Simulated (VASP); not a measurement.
# Si2Sn (P1) in VASP: single point with BLYP

Aim: the single point of Si2Sn with BLYP.

Program: VASP 6.6.1. These are calculated values, not measurements. Logs are shortened: lines on timing, memory, paths and dates and some standing lists are left out, and cuts for length are marked.

## 1. The cell of the first run

The typed cell holds 3 atoms: a = 3.463 Å, b = 3.532 Å, c = 4.962 Å, α = 67.33°, β = 71.00°, γ = 90.15°.

## 2. Single point, BLYP

The input, POSCAR:

```
Si2Sn
1.0
   -0.0043030000      3.4632010000      0.0451020000
    3.5312550000     -0.0043030000     -0.0616780000
    1.8395710000      1.6738050000     -4.2933060000
Si Sn
2 1
Direct
    0.3763430000      0.3400530000      0.3007570000
    0.6559780000      0.6244220000      0.6485670000
    0.9955300000      0.0235480000      0.0011060000
```

The input, INCAR.step1:

```
AGGAC = 1.0 ; AGGAX = 1.0
ALDAC = 0.0 ; ALDAX = 1.0
ALGO = Normal ; EDIFF = 1E-6
ENCUT = 400 ; GGA = B5
GGA_COMPAT = False ; ISIF = 2
ISMEAR = -1 ; LASPH = True
LCHARG = True ; LORBIT = 11
LREAL = False ; LWAVE = False
NBANDS = 18 ; NEDOS = 2001
NELM = 120 ; PREC = Accurate
SIGMA = 0.0113
```

The input, KPOINTS.step1:

```
k-points
0
Gamma
  6 6 4
```

The input, INCAR.step2:

```
AGGAC = 1.0 ; AGGAX = 1.0
ALDAC = 0.0 ; ALDAX = 1.0
ALGO = Normal ; EDIFF = 1E-6
ENCUT = 400 ; GGA = B5
GGA_COMPAT = False ; ICHARG = 11
ISIF = 2 ; ISMEAR = -5
LASPH = True ; LCHARG = False
LORBIT = 10 ; LREAL = False
LWAVE = False ; NEDOS = 2001
NELM = 120 ; PREC = Accurate
SIGMA = 0.0113
```

The input, KPOINTS.step2:

```
k-points
0
Gamma
  9 9 6
```

Potentials or basis: VASP PAW PBE potentials, release 64 (Si, Sn_d).

On the command line:

```
> cat potpaw_PBE.64/Si/POTCAR potpaw_PBE.64/Sn_d/POTCAR > POTCAR
> cp INCAR.step1 INCAR
> cp KPOINTS.step1 KPOINTS
> mpirun -np 1 vasp_std > vasp.out
> cp INCAR.step2 INCAR
> cp KPOINTS.step2 KPOINTS
> mpirun -np 1 vasp_std > vasp.out
```

OUTCAR:

```text
EDIFF = 1E-6
   ENCUT = 400
   GGA = B5
   ICHARG = 11
   ISIF = 2
   ISMEAR = -5
   LASPH = True
   LORBIT = 10
   LREAL = False
   NELM = 120
   PREC = Accurate

 ion  position               nearest neighbor table
   1  0.376  0.340  0.301-   3 2.70   2 2.71   3 2.78   3 2.79   2 2.80   2 2.84   3 2.88   2 2.96
                             3 3.01   2 3.06
   2  0.656  0.624  0.649-   3 2.70   1 2.71   3 2.73   3 2.78   1 2.80   1 2.84   1 2.96   1 3.06
                             3 3.10   3 3.11
   3  0.996  0.024  0.001-   1 2.70   2 2.70   2 2.73   2 2.78   1 2.78   1 2.79   1 2.88   1 3.01
                             2 3.10   2 3.11

  LATTYP: Found a triclinic cell.
 ALAT       =     4.8563892704
 B/A-ratio  =     0.7131836338
 C/A-ratio  =     0.7272473492
 COS(alpha) =     0.0026878646
 COS(beta)  =     0.3334925608
 COS(gamma) =     0.3346028042

  Lattice vectors:

 A1 = (   1.6916840000,  -1.6781080000,   4.2316280000)
 A2 = (   0.0043030000,  -3.4632010000,  -0.0451020000)
 A3 = (   3.5312550000,  -0.0043030000,  -0.0616780000)

Analysis of symmetry for initial positions (statically):
=====================================================================
 Subroutine PRICEL returns:
 Original cell was already a primitive cell.

 Routine SETGRP: Setting up the symmetry group for a
 triclinic supercell.

 Subroutine GETGRP returns: Found  1 space group operations
 (whereof  1 operations were pure point group operations)
 out of a pool of  2 trial point group operations.

The static configuration has the point symmetry C_1 .

Analysis of symmetry for dynamics (positions and initial velocities):
=====================================================================
 Subroutine PRICEL returns:
 Original cell was already a primitive cell.

 Routine SETGRP: Setting up the symmetry group for a
 triclinic supercell.

 Subroutine GETGRP returns: Found  1 space group operations
 (whereof  1 operations were pure point group operations)
 out of a pool of  2 trial point group operations.

The dynamic configuration has the point symmetry C_1 .

 Subroutine INISYM returns: Found  1 space group operations
 (whereof  1 operations are pure point group operations),
 and found     1 'primitive' translations

----------------------------------------------------------------------------------------

                                     Primitive cell

  volume of cell :      52.3782

  direct lattice vectors                    reciprocal lattice vectors
    -0.004303000  3.463201000  0.045102000     0.002323695  0.287281517  0.112996335
     3.531255000 -0.004303000 -0.061678000     0.285310782 -0.001231318  0.121768272
     1.839571000  1.673805000 -4.293306000    -0.004074388  0.003035636 -0.233483023

  length of vectors
     3.463497347  3.531796224  4.961665149     0.308713850  0.310211655  0.233538300

  position of ions in fractional coordinates (direct lattice)
     0.376343000  0.340053000  0.300757000
     0.655978000  0.624422000  0.648567000
     0.995530000  0.023548000  0.001106000

  ion indices of the primitive-cell ions
   primitive index   ion index
                 1           1
                 2           2
                 3           3

----------------------------------------------------------------------------------------

 KPOINTS: k-points

Automatic generation of k-mesh.
 Grid dimensions read from file:
 generate k-points for:    9    9    6

 Generating k-lattice:

  Cartesian coordinates                     Fractional coordinates (reciprocal lattice)
     0.000258188  0.031920169  0.012555148     0.111111111  0.000000000  0.000000000
     0.031701198 -0.000136813  0.013529808    -0.000000000  0.111111111  0.000000000
    -0.000679065  0.000505939 -0.038913837    -0.000000000  0.000000000  0.166666667

  Length of vectors
     0.034301539  0.034467962  0.038923050

  Shift w.r.t. Gamma in fractional coordinates (k-lattice)
     0.000000000  0.000000000  0.000000000

 TETIRR: Found   1456 inequivalent tetrahedra from     2916

 Subroutine IBZKPT returns following result:
 ===========================================

 Found    244 irreducible k-points:

 Following reciprocal coordinates:
            Coordinates               Weight
  0.000000  0.000000  0.000000      1.000000
  0.111111 -0.000000  0.000000      2.000000
  0.222222  0.000000  0.000000      2.000000
  0.333333  0.000000  0.000000      2.000000
  0.444444  0.000000  0.000000      2.000000
  0.000000  0.111111 -0.000000      2.000000
[... 16 lines left out ...]
 -0.111111  0.222222  0.000000      2.000000
 -0.000000  0.333333 -0.000000      2.000000
 [... further k-points ...]
   k-points           NKPTS =    244   k-points in BZ     NKDIM =    244   number of bands    NBANDS=     15
   number of dos      NEDOS =   2001   number of ions     NIONS =      3
   total plane-waves  NPLWV =  18432
   dimension x,y,z NGX =    24 NGY =   24 NGZ =   32
   dimension x,y,z NGXF=    48 NGYF=   48 NGZF=   64
   ions per type =               2   1
   NGX,Y,Z   is equivalent  to a cutoff of  11.52, 11.30, 10.72 a.u.
   NGXF,Y,Z  is equivalent  to a cutoff of  23.04, 22.59, 21.44 a.u.
 SYSTEM =  unknown system
   PREC   = accura    normal or accurate (medium, high low for compatibility)
   ISTART =      0    job   : 0-new  1-cont  2-samecut
   ICHARG =     11    charge: 1-file 2-atom 10-const
   ISPIN  =      1    spin polarized calculation?
   LNONCOLLINEAR =      F non collinear calculations
   LSORBIT =      F    spin-orbit coupling
   LASPH  =      T    aspherical Exc in radial PAW
   ENCUT  =  400.0 eV  29.40 Ry    5.42 a.u.   5.65  5.76  8.09*2*pi/ulx,y,z
   NELM   =    120;   NELMIN=  2; NELMDL=  0     # of ELM steps
   EDIFF  = 0.1E-05   stopping-criterion for ELM
   LREAL  =      F    real-space projection
   EDIFFG = 0.1E-04   stopping-criterion for IOM
   NSW    =      0    number of steps for IOM
   IBRION =     -1    ionic relax: 0-MD 1-quasi-New 2-CG
   NFREE  =      0    steps in history (QN), initial steepest desc. (CG)
   ISIF   =      2    stress and relaxation
   ISYM   =      2    0-nonsym 1-usesym 2-fastsym
   POTIM  = 0.5000    time-step for ionic-motion
   TEBEG  =    0.0;   TEEND  =   0.0 temperature during run
   PSTRESS=    0.0 pullay stress
   NELECT =      22.0000    total number of electrons
   NUPDOWN=      -1.0000    fix difference up-down
   EMIN   =  10.00;   EMAX   =-10.00  energy-range for DOS
   EFERMI =   0.00;   METHOD = LEGACY
   ISMEAR =    -5;   SIGMA  =   0.01  broadening in eV -4-tet -1-fermi 0-gaus
   EFERMI_NEDOS =   21; number of points for ismear=-14 and -15
   IALGO  =     38    algorithm
   IMIX   =      4    mixing-type and parameters
     AMIX     =   0.40;   BMIX     =  1.00
     AMIX_MAG =   1.60;   BMIX_MAG =  1.00
  volume/ion in A,a.u.               =      17.46       117.82
  Fermi-wavevector in a.u.,A,eV,Ry     =   1.226023  2.316848 20.451374  1.503134
  Thomas-Fermi vector in A             =   2.361040
   LORBIT       =     10    0 simple, 1 ext, 2 COOP (PROOUT), +10 PAW based schemes
   GGA     = B5    functional components
   LHFCALC =     F    Hartree Fock is set to
   AEXX    =    0.0000 exact exchange contribution
   IVDW    =     0    specifies the selected vdW correction
   LEPSILON=     F    determine dielectric tensor
   LRPA    =     F    only Hartree local field effects (RPA)
 non-spin polarized calculation
 Fermi weights with tetrahedron method with Bloechl corrections
  energy-cutoff  :      400.00
  volume of cell :       52.38
 maximum number of plane-waves:       965

 number of electron      22.0000008 magnetization

 Free energy of the ion-electron system (eV)
  ---------------------------------------------------
  ext. energy  EPLUGINS =         0.00000000
  ---------------------------------------------------
  free energy    TOTEN  =        -9.37458944 eV

  energy without entropy =       -9.37458944  energy(sigma->0) =       -9.37458944

 E-fermi :  10.5562     XC(G=0): -10.4992

 val. band max:       11.2134434919   @ k =   0.0000   0.4444   0.5000
 cond. band min:      10.1199000583   @ k =   0.3333  -0.2222   0.1667
 fundamental gap:     -1.0935434336
 Fermi energy:        10.5562412379

 k-point     1 :       0.0000    0.0000    0.0000
  band No.  band energies     occupation
      1     -11.1679      2.00000
      2     -11.1420      2.00000
      3     -11.0904      2.00000
      4     -11.0895      2.00000
      5     -11.0765      2.00000
      6      -2.9842      2.00000
      7       4.9756      2.00000
      8       5.5081      2.00000
      9       9.6976      2.00000
     10       9.9323      2.00000
     11      10.4142      2.00000
     12      10.5670      0.33002
     13      10.8742      0.00000
     14      11.0558      0.00000
     15      14.2908      0.00000

 k-point     2 :       0.1111   -0.0000    0.0000
  band No.  band energies     occupation
      1     -11.1559      2.00000
      2     -11.1385      2.00000
      3     -11.0964      2.00000
      4     -11.0902      2.00000
      5     -11.0807      2.00000
      6      -2.8080      2.00000
      7       4.5600      2.00000
      8       6.2022      2.00000
      9       7.9518      2.00000
     10       9.2856      2.00000
     11       9.8679      2.00000
     12      10.8974      0.10974
     13      11.4610      0.00000
     14      12.3281      0.00000
     15      15.2086      0.00000

 k-point     3 :       0.2222    0.0000    0.0000
  band No.  band energies     occupation
      1     -11.1428      2.00000
      2     -11.1138      2.00000
      3     -11.1120      2.00000
      4     -11.0987      2.00000
      5     -11.0825      2.00000
      6      -2.2794      2.00000
      7       4.2626      2.00000
      8       5.5080      2.00000
      9       7.2195      2.00000
     10       8.2089      2.00000
     11      10.0186      2.04262
     12      11.5060     -0.11534
     13      12.0591      0.00000
     14      13.4338      0.00000
     15      16.0738      0.00000

 k-point     4 :       0.3333    0.0000    0.0000
  band No.  band energies     occupation
      1     -11.1396      2.00000
      2     -11.1297      2.00000
      3     -11.1148      2.00000
      4     -11.0856      2.00000
      5     -11.0667      2.00000
      6      -1.4019      2.00000
      7       3.3307      2.00000
      8       4.3414      2.00000
      9       6.3589      2.00000
     10       9.3495      2.00710
     11      10.4758      1.22657
     12      12.1198     -0.03459
     13      12.7579      0.00000
     14      14.0788      0.00000
     15      14.9716      0.00000
[... 307 lines left out ...]
 k-point    22 :      -0.2222    0.2222   -0.0000
  band No.  band energies     occupation
      1     -11.1233      2.00000
      2     -11.1144      2.00000
      3     -11.1090      2.00000
      4     -11.1053      2.00000
      5     -11.0892      2.00000
      6      -1.7757      2.00000
      7       5.6162      2.00000
      8       6.1020      2.00000
      9       6.7288      2.00000
     10       6.9804      2.00000
     11       7.8407      2.00000
     12       8.4223      2.18248
     13      11.9190     -0.11867
     14      15.2564      0.00000
     15      16.8457      0.00000

 k-point    23 :      -0.1111    0.2222    0.0000
  band No.  band energies     occupation
      1     -11.1438      2.00000
      2     -11.1119      2.00000
      3     -11.1041      2.00000
      4     -11.0980      2.00000
      5     -11.0918      2.00000
      6      -2.2028      2.00000
      7       4.7657      2.00000
      8       5.9770      2.00000
      9       6.7179      2.00000
     10       7.4163      2.00000
     11       9.2503      2.08946
     12       9.9753      1.48859
     13      13.5341      0.00000
     14      14.1445      0.00000
     15      15.4617      0.00000

 k-point    24 :      -0.0000    0.3333   -0.0000
  band No.  band energies     occupation
      1     -11.1549      2.00000
      2     -11.1222      2.00000
      3     -11.1058      2.00000
      4     -11.0838      2.00000
      5     -11.0729      2.00000
      6      -1.3981      2.00000
      7       3.1971      2.00000
      8       4.1374      2.00000
      9       5.8097      2.00000
     10       9.7197      1.99826
     11      10.6230      0.69630
     12      12.3762     -0.02719
     13      13.2282      0.00000
     14      14.6423      0.00000
     15      15.1414      0.00000

 [... further k-points ...]

------------------------ aborting loop because EDIFF is reached ----------------------------------------

  FORCE on cell =-STRESS in cart. coord.  units (eV):
  Direction    XX          YY          ZZ          XY          YZ          ZX
  --------------------------------------------------------------------------------------
  -------------------------------------------------------------------------------------
  Total        5.9914888      7.0836690      6.2703724      0.1063463      0.9842022      0.4379602
  in kB      183.2713257    216.6796018    191.8019881      3.2529848     30.1053796     13.3965948
  external PRESSURE =     197.2509718 kB  Pullay stress =       0.0000000 kB

 VOLUME and BASIS-vectors are now :
 -----------------------------------------------------------------------------
  energy-cutoff  :      400.00
  volume of cell :       52.38
      direct lattice vectors                 reciprocal lattice vectors
    -0.004303000  3.463201000  0.045102000     0.002323695  0.287281517  0.112996335
     3.531255000 -0.004303000 -0.061678000     0.285310782 -0.001231318  0.121768272
     1.839571000  1.673805000 -4.293306000    -0.004074388  0.003035636 -0.233483023

 POSITION                                       TOTAL-FORCE (eV/Angst)
 -----------------------------------------------------------------------------------
      1.75246      1.80530     -1.29524         0.244511     -0.135796     -0.984233
      3.39526      3.35467     -2.79342         0.520509     -0.052339      0.581931
      0.08090      3.44947      0.03870        -0.765021      0.188135      0.402302
 -----------------------------------------------------------------------------------
    total drift:                                0.002707      0.004149     -0.009507

  FREE ENERGIE OF THE ION-ELECTRON SYSTEM (eV)
  ---------------------------------------------------
  free  energy   TOTEN  =        -9.3745894443 eV

  energy  without entropy=       -9.3745894443  energy(sigma->0) =       -9.37458944

 total charge

# of ion       s       p       d       tot
------------------------------------------
    1        0.882   0.731   0.000   1.613
    2        0.889   0.718   0.000   1.608
    3        1.231   1.146  10.085  12.462
--------------------------------------------------
tot          3.002   2.596  10.085  15.682
```

Wall time 2.1 min (1 thread of Intel Xeon 8481C, shared host); peak memory 0.24 GiB.

What came out:

| Item | Value |
| --- | --- |
| Valence electrons inside the program's atomic spheres | Si 1.61; Sn 12.46 |

Caveat: the k points lie up to 0.37 Å⁻¹ apart; the PAW data sets were made with another functional, which shifts forces and pressure a little; spin-orbit coupling is left out, which moves the levels of the heavy elements.
